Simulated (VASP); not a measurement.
# Ti3Al5Ni2 (P4/mmm) in VASP: notebook

Runs on Ti3Al5Ni2. Level: PBE. Tasks: single point.

All numbers are computed with VASP 6.6.1; they aren't measurements. Logs are shortened: lines on timing, memory, paths and dates and some standing lists are left out, and cuts for length are marked.

**1. The cell of the first run**

The structure is tetragonal, space group P4/mmm (No. 123). The conventional cell has a = 3.044 Å, b = 3.044 Å, c = 15.219 Å, α = 90.00°, β = 90.00°, γ = 90.00°. Within 3.5 Å of Ti (site symmetry 4mm) lie 8 Al at 2.64 Å and 5 Ti at 3.04 Å and 1 Ni at 3.04 Å. Within 3.5 Å of Ti (site symmetry 4/mmm) lie 8 Al at 2.64 Å and 6 Ti at 3.04 Å. Within 3.5 Å of Al (site symmetry 4/mmm) lie 8 Ni at 2.64 Å and 6 Al at 3.04 Å. Within 3.5 Å of Al (site symmetry 4mm) lie 4 Ni at 2.64 Å and 4 Ti at 2.64 Å and 6 Al at 3.04 Å. Within 3.5 Å of Al (site symmetry 4mm) lie 8 Ti at 2.64 Å and 6 Al at 3.04 Å. Within 3.5 Å of Ni (site symmetry 4mm) lie 8 Al at 2.64 Å and 1 Ti at 3.04 Å and 5 Ni at 3.04 Å.

**2. Single point, PBE, collinear spin, ferromagnetic start**

INCAR reads:

```
SYSTEM = Ti3Al5Ni2
ALGO = Normal
EDIFF = 1E-6
ENCUT = 520
GGA = PE
ISIF = 2
ISMEAR = 0
ISPIN = 2
LASPH = .TRUE.
LCHARG = .FALSE.
LMAXMIX = 4
LORBIT = 11
LREAL = .FALSE.
LWAVE = .FALSE.
MAGMOM = 0 0 0 0 0 0 0 0 2 2
NBANDS = 50
NELM = 150
PREC = Accurate
SIGMA = 0.1
```

KPOINTS reads:

```
k-points
0
G
  6 6 1
  0 0 0
```

POSCAR reads:

```
Ti3Al5Ni2
1.0
    3.0437598400      0.0000000000      0.0000000000
    0.0000000000      3.0437598400      0.0000000000
    0.0000000000      0.0000000000     15.2187991800
Ti Al Ni
3 5 2
Direct
    0.5000000000      0.5000000000      0.7000000000
    0.5000000000      0.5000000000      0.5000000000
    0.5000000000      0.5000000000      0.3000000000
    0.0000000000      0.0000000000      0.0000000000
    0.0000000000      0.0000000000      0.8000000000
    0.0000000000      0.0000000000      0.6000000000
    0.0000000000      0.0000000000      0.4000000000
    0.0000000000      0.0000000000      0.2000000000
    0.5000000000      0.5000000000      0.9000000000
    0.5000000000      0.5000000000      0.1000000000
```

Potentials or basis: VASP PAW PBE potentials, release 64 (Ti_sv, Al, Ni).

On the command line:

```bash
$ cat potpaw_PBE.64/Ti_sv/POTCAR potpaw_PBE.64/Al/POTCAR potpaw_PBE.64/Ni/POTCAR > POTCAR
$ mpirun -np 1 vasp_std > vasp.out
```

OUTCAR:

```text
SYSTEM = Ti3Al5Ni2
   EDIFF = 1E-6
   ENCUT = 520
   GGA = PE
   ISIF = 2
   ISMEAR = 0
   ISPIN = 2
   LASPH = .TRUE.
   LORBIT = 11
   LREAL = .FALSE.
   NELM = 150
   PREC = Accurate

 ion  position               nearest neighbor table
   1  0.500  0.500  0.700-   5 2.64   5 2.64   5 2.64   5 2.64   6 2.64   6 2.64   6 2.64   6 2.64

   2  0.500  0.500  0.500-   6 2.64   7 2.64   6 2.64   7 2.64   6 2.64   7 2.64   6 2.64   7 2.64

   3  0.500  0.500  0.300-   8 2.64   8 2.64   8 2.64   8 2.64   7 2.64   7 2.64   7 2.64   7 2.64

   4  0.000  0.000  0.000-   9 2.64  10 2.64   9 2.64  10 2.64   9 2.64  10 2.64   9 2.64  10 2.64
                             5 3.04   8 3.04
   5  0.000  0.000  0.800-   1 2.64   1 2.64   1 2.64   1 2.64   9 2.64   9 2.64   9 2.64   9 2.64
                             6 3.04   4 3.04
   6  0.000  0.000  0.600-   1 2.64   2 2.64   1 2.64   2 2.64   1 2.64   2 2.64   1 2.64   2 2.64
                             5 3.04   7 3.04
   7  0.000  0.000  0.400-   2 2.64   3 2.64   2 2.64   3 2.64   2 2.64   3 2.64   2 2.64   3 2.64
                             8 3.04   6 3.04
   8  0.000  0.000  0.200-   3 2.64   3 2.64   3 2.64   3 2.64  10 2.64  10 2.64  10 2.64  10 2.64
                             7 3.04   4 3.04
   9  0.500  0.500  0.900-   4 2.64   5 2.64   4 2.64   5 2.64   4 2.64   5 2.64   4 2.64   5 2.64
                            10 3.04
  10  0.500  0.500  0.100-   4 2.64   8 2.64   4 2.64   8 2.64   4 2.64   8 2.64   4 2.64   8 2.64
                             9 3.04

  LATTYP: Found a simple tetragonal cell.
 ALAT       =     3.0437598400
 C/A-ratio  =     4.9999999934

  Lattice vectors:

 A1 = (   3.0437598400,   0.0000000000,   0.0000000000)
 A2 = (   0.0000000000,   3.0437598400,   0.0000000000)
 A3 = (   0.0000000000,   0.0000000000,  15.2187991800)

Analysis of symmetry for initial positions (statically):
=====================================================================
 Subroutine PRICEL returns:
 Original cell was already a primitive cell.

 Routine SETGRP: Setting up the symmetry group for a
 simple tetragonal supercell.

 Subroutine GETGRP returns: Found 16 space group operations
 (whereof 16 operations were pure point group operations)
 out of a pool of 16 trial point group operations.

The static configuration has the point symmetry D_4h.

Analysis of symmetry for dynamics (positions and initial velocities):
=====================================================================
 Subroutine PRICEL returns:
 Original cell was already a primitive cell.

 Routine SETGRP: Setting up the symmetry group for a
 simple tetragonal supercell.

 Subroutine GETGRP returns: Found 16 space group operations
 (whereof 16 operations were pure point group operations)
 out of a pool of 16 trial point group operations.

The dynamic configuration has the point symmetry D_4h.

Analysis of structural, dynamic, and magnetic symmetry:
=====================================================================
 Subroutine PRICEL returns:
 Original cell was already a primitive cell.

 Routine SETGRP: Setting up the symmetry group for a
 simple tetragonal supercell.

 Subroutine GETGRP returns: Found 16 space group operations
 (whereof 16 operations were pure point group operations)
 out of a pool of 16 trial point group operations.

The overall configuration has the point symmetry D_4h.

 Subroutine INISYM returns: Found 16 space group operations
 (whereof 16 operations are pure point group operations),
 and found     1 'primitive' translations

----------------------------------------------------------------------------------------

                                     Primitive cell

  volume of cell :     140.9942

  direct lattice vectors                    reciprocal lattice vectors
     3.043759840  0.000000000  0.000000000     0.328541032  0.000000000  0.000000000
     0.000000000  3.043759840  0.000000000     0.000000000  0.328541032  0.000000000
[... 75 lines left out ...]
   NGXF,Y,Z  is equivalent  to a cutoff of  26.22, 26.22, 26.22 a.u.
 SYSTEM =  Ti3Al5Ni2
   PREC   = accura    normal or accurate (medium, high low for compatibility)
   ISTART =      0    job   : 0-new  1-cont  2-samecut
   ICHARG =      2    charge: 1-file 2-atom 10-const
   ISPIN  =      2    spin polarized calculation?
   LNONCOLLINEAR =      F non collinear calculations
   LSORBIT =      F    spin-orbit coupling
   LASPH  =      T    aspherical Exc in radial PAW
   ENCUT  =  520.0 eV  38.22 Ry    6.18 a.u.   5.66  5.66 28.30*2*pi/ulx,y,z
   NELM   =    150;   NELMIN=  2; NELMDL= -5     # of ELM steps
   EDIFF  = 0.1E-05   stopping-criterion for ELM
   LREAL  =      F    real-space projection
   EDIFFG = 0.1E-04   stopping-criterion for IOM
   NSW    =      0    number of steps for IOM
   IBRION =     -1    ionic relax: 0-MD 1-quasi-New 2-CG
   NFREE  =      0    steps in history (QN), initial steepest desc. (CG)
   ISIF   =      2    stress and relaxation
   ISYM   =      2    0-nonsym 1-usesym 2-fastsym
   POTIM  = 0.5000    time-step for ionic-motion
   TEBEG  =    0.0;   TEEND  =   0.0 temperature during run
   PSTRESS=    0.0 pullay stress
   NELECT =      71.0000    total number of electrons
   NUPDOWN=      -1.0000    fix difference up-down
   EMIN   =  10.00;   EMAX   =-10.00  energy-range for DOS
   EFERMI =   0.00;   METHOD = LEGACY
   ISMEAR =     0;   SIGMA  =   0.10  broadening in eV -4-tet -1-fermi 0-gaus
   EFERMI_NEDOS =   21; number of points for ismear=-14 and -15
   IALGO  =     38    algorithm
   IMIX   =      4    mixing-type and parameters
     AMIX     =   0.40;   BMIX     =  1.00
     AMIX_MAG =   1.60;   BMIX_MAG =  1.00
  volume/ion in A,a.u.               =      14.10        95.15
  Fermi-wavevector in a.u.,A,eV,Ry     =   1.302449  2.461271 23.080544  1.696372
  Thomas-Fermi vector in A             =   2.433516
   LORBIT       =     11    0 simple, 1 ext, 2 COOP (PROOUT), +10 PAW based schemes
   GGA     = PE    functional components
   LHFCALC =     F    Hartree Fock is set to
   AEXX    =    0.0000 exact exchange contribution
   IVDW    =     0    specifies the selected vdW correction
   LEPSILON=     F    determine dielectric tensor
   LRPA    =     F    only Hartree local field effects (RPA)
 spin polarized calculation
 Gauss-broadening in eV      SIGMA  =   0.10
  energy-cutoff  :      520.00
  volume of cell :      140.99
 maximum number of plane-waves:      3814
 NGX is ok and might be reduce to    24

 number of electron      71.0000020 magnetization       0.0040517

 Free energy of the ion-electron system (eV)
  ---------------------------------------------------
  ext. energy  EPLUGINS =         0.00000000
  ---------------------------------------------------
  free energy    TOTEN  =       -56.08784810 eV

  energy without entropy =      -56.03475921  energy(sigma->0) =      -56.06130365

 E-fermi :   9.3377     XC(G=0): -11.5081

 val. band max:        9.3167960102   @ k =   0.0000   0.0000   0.0000
 cond. band min:       9.3398865890   @ k =   0.1667   0.1667   0.0000
 fundamental gap:      0.0230905788
 Fermi energy:         9.3377422633

 spin component 1

 k-point     1 :       0.0000    0.0000    0.0000
  band No.  band energies     occupation
      1     -47.2446      1.00000
      2     -47.1824      1.00000
      3     -47.1809      1.00000
      4     -23.6564      1.00000
      5     -23.5486      1.00000
      6     -23.4593      1.00000
[... 489 lines left out ...]
     46      11.7335      0.00000
     47      11.8608      0.00000
 Fermi energy:         9.3377422633

 spin component 2

 k-point     1 :       0.0000    0.0000    0.0000
  band No.  band energies     occupation
      1     -47.2438      1.00000
      2     -47.1820      1.00000
      3     -47.1805      1.00000
      4     -23.6559      1.00000
      5     -23.5483      1.00000
      6     -23.4588      1.00000
[... 489 lines left out ...]
     46      11.7339      0.00000
     47      11.8609      0.00000
 [bands above 47 left out]

------------------------ aborting loop because EDIFF is reached ----------------------------------------

  FORCE on cell =-STRESS in cart. coord.  units (eV):
  Direction    XX          YY          ZZ          XY          YZ          ZX
  --------------------------------------------------------------------------------------
  -------------------------------------------------------------------------------------
  Total        3.5376309      3.5376309      7.6385805      0.0000000      0.0000000      0.0000000
  in kB       40.1996203     40.1996203     86.8004724      0.0000000      0.0000000      0.0000000
  external PRESSURE =      55.7332377 kB  Pullay stress =       0.0000000 kB

 VOLUME and BASIS-vectors are now :
 -----------------------------------------------------------------------------
  energy-cutoff  :      520.00
  volume of cell :      140.99
      direct lattice vectors                 reciprocal lattice vectors
     3.043759840  0.000000000  0.000000000     0.328541032  0.000000000  0.000000000
     0.000000000  3.043759840  0.000000000     0.000000000  0.328541032  0.000000000
     0.000000000  0.000000000 15.218799180     0.000000000  0.000000000  0.065708207

 POSITION                                       TOTAL-FORCE (eV/Angst)
 -----------------------------------------------------------------------------------
      1.52188      1.52188     10.65316        -0.000000      0.000000      0.283906
      1.52188      1.52188      7.60940        -0.000000      0.000000      0.000000
      1.52188      1.52188      4.56564        -0.000000      0.000000     -0.283906
      0.00000      0.00000      0.00000        -0.000000      0.000000      0.000000
      0.00000      0.00000     12.17504        -0.000000      0.000000      1.899058
      0.00000      0.00000      9.13128        -0.000000      0.000000     -0.085469
      0.00000      0.00000      6.08752        -0.000000      0.000000      0.085469
      0.00000      0.00000      3.04376        -0.000000      0.000000     -1.899058
      1.52188      1.52188     13.69692        -0.000000     -0.000000      0.317245
      1.52188      1.52188      1.52188         0.000000     -0.000000     -0.317245
 -----------------------------------------------------------------------------------
    total drift:                                0.000000     -0.000000      0.000000

  FREE ENERGIE OF THE ION-ELECTRON SYSTEM (eV)
  ---------------------------------------------------
  free  energy   TOTEN  =       -56.0878480985 eV

  energy  without entropy=      -56.0347592098  energy(sigma->0) =      -56.06130365

 total charge

# of ion       s       p       d       tot
------------------------------------------
    1        2.213   6.158   2.068  10.438
    2        2.211   6.160   2.077  10.448
    3        2.213   6.158   2.068  10.438
    4        0.376   0.348   0.000   0.724
    5        0.410   0.400   0.000   0.810
    6        0.438   0.453   0.000   0.891
    7        0.438   0.453   0.000   0.891
    8        0.410   0.400   0.000   0.810
    9        0.422   0.389   8.411   9.222
   10        0.422   0.389   8.411   9.222
--------------------------------------------------
tot          9.551  21.309  23.035  53.896

 magnetization (x)

# of ion       s       p       d       tot
------------------------------------------
    1        0.000   0.000   0.000   0.000
    2        0.000   0.000   0.001   0.001
    3        0.000   0.000   0.000   0.000
    4        0.000   0.000   0.000   0.000
    5       -0.000   0.000   0.000   0.000
    6       -0.000   0.000   0.000   0.000
    7       -0.000   0.000   0.000   0.000
    8       -0.000   0.000   0.000   0.000
    9        0.000   0.000   0.000   0.000
   10        0.000   0.000   0.000   0.000
--------------------------------------------------
tot          0.000   0.000   0.002   0.002
```

Run time: 11 min. Hardware: 1 thread of Intel Xeon 8259CL, shared host; peak memory 0.36 GiB.

Results:

- Free energy: -56.0878 eV
- Pressure: 5.6 GPa
- Largest force: 1.899 eV/Å
- Net moment: 0.00 μB per cell
- Valence electrons inside the program's atomic spheres: Ti 10.44, 10.45 (each value once); Al 0.72, 0.81, 0.89 (each value once); Ni 9.22

Forces on the atoms (eV/Å):
```
Ti   0.000  0.000  0.284
Ti   0.000  0.000  0.000
Ti   0.000  0.000 -0.284
Al   0.000  0.000  0.000
Al   0.000  0.000  1.899
Al   0.000  0.000 -0.085
Al   0.000  0.000  0.085
Al   0.000  0.000 -1.899
Ni   0.000  0.000  0.317
Ni   0.000  0.000 -0.317
```

Stress tensor (GPa, compression positive):
```
4.02 0.00 0.00
0.00 4.02 0.00
0.00 0.00 8.68
```

Levels at points of the mesh, in eV from the Fermi level:
Spin up:
```
           k point  band 33  band 34  band 35  band 36  band 37  band 38
(0.00, 0.00, 0.00)    -0.79    -0.02     0.46     0.46     1.07     1.07
(0.50, 0.00, 0.00)    -1.05    -0.92    -0.66    -0.55    -0.47    -0.20
(0.50, 0.50, 0.00)    -0.93    -0.92     0.10     0.51     0.51     1.07
```
Spin down:
| k point | band 32 | band 33 | band 34 | band 35 | band 36 | band 37 | band 38 | band 39 |
| --- | --- | --- | --- | --- | --- | --- | --- | --- |
| (0.00, 0.00, 0.00) | -1.14 | -0.79 | -0.02 | 0.46 | 0.46 | 1.07 | 1.07 | 1.80 |
| (0.50, 0.00, 0.00) | -1.12 | -1.05 | -0.92 | -0.66 | -0.55 | -0.47 | -0.20 | 0.33 |
| (0.50, 0.50, 0.00) | -1.00 | -0.93 | -0.92 | 0.10 | 0.51 | 0.51 | 1.07 | 1.17 |

Caveat: the k points lie up to 0.41 Å⁻¹ apart; the moments typed at the start vanished in this run; forces of over 1 eV/Å act on the atoms, so gaps and moduli don't describe the material at rest.

**3. Single point, PBE**

This run uses another cell than the first one, of 14.59 Å³/atom.

INCAR reads:

```
ALGO = Fast
EDIFF = 1E-6
ENCUT = 520
GGA = PE
ISIF = 2
ISMEAR = 0
LASPH = True
LCHARG = False
LREAL = False
LWAVE = False
NBANDS = 46
NELM = 60
PREC = Accurate
SIGMA = 0.1
```

KPOINTS reads:

```
k-points
0
Gamma
  14 14 2
```

POSCAR reads:

```
Ti3Al5Ni2
1.0
    2.8537848979      0.0000000000      0.0000000000
    0.0000000000      2.8537848979      0.0000000000
    0.0000000000      0.0000000000     17.9096144085
Ti Al Ni
3 5 2
Direct
    0.5000000000      0.5000000000      0.7251418105
    0.5000000000      0.5000000000      0.5000000000
    0.5000000000      0.5000000000      0.2748581895
    0.0000000000      0.0000000000      0.0000000000
    0.0000000000      0.0000000000      0.8358356557
    0.0000000000      0.0000000000      0.6125324034
    0.0000000000      0.0000000000      0.3874675966
    0.0000000000      0.0000000000      0.1641643443
    0.5000000000      0.5000000000      0.9181572683
    0.5000000000      0.5000000000      0.0818427317
```

Potentials or basis: VASP PAW PBE potentials, release 64 (Ti_sv, Al, Ni).

On the command line:

```bash
$ cat potpaw_PBE.64/Ti_sv/POTCAR potpaw_PBE.64/Al/POTCAR potpaw_PBE.64/Ni/POTCAR > POTCAR
$ mpirun -np 1 vasp_std > vasp.out
```

It took 44 min on 1 thread of Intel Xeon 8259CL, shared host; peak memory 0.56 GiB.

Results (log left out):

| Quantity | Value |
| --- | --- |
| Free energy | -58.3084 eV |
| Pressure | 0.0 GPa |
| Largest force | 0.004 eV/Å |
| Band gap on the k mesh | zero (an odd number of electrons rules out a gap without spin polarisation) |

Forces on the atoms (eV/Å):
```
Ti   0.000  0.000  0.004
Ti   0.000  0.000  0.000
Ti   0.000  0.000 -0.004
Al   0.000  0.000  0.000
Al   0.000  0.000  0.001
Al   0.000  0.000 -0.002
Al   0.000  0.000  0.002
Al   0.000  0.000 -0.001
Ni   0.000  0.000 -0.002
Ni   0.000  0.000  0.002
```

Levels at points of the mesh, in eV from the Fermi level:
```
           k point  band 32  band 33  band 34  band 35  band 36  band 37  band 38  band 39
(0.00, 0.00, 0.00)    -0.75    -0.68    -0.65     0.24     0.36     0.73     1.72     1.72
(0.50, 0.00, 0.00)    -1.51    -1.32    -0.94    -0.93    -0.55    -0.41    -0.29     1.66
(0.50, 0.50, 0.00)    -0.92    -0.91    -0.28     0.35     0.46     0.46     0.64     0.64
(0.00, 0.00, 0.50)    -0.75    -0.68    -0.50    -0.05     0.60     0.63     1.72     1.72
(0.50, 0.00, 0.50)    -1.51    -1.32    -1.17    -0.64    -0.63    -0.42    -0.29     1.44
(0.50, 0.50, 0.50)    -0.45    -0.45    -0.23    -0.22    -0.22     0.26     1.12     1.35
```

The gap in the log of VASP goes by the Fermi energy; the results here count the filled bands.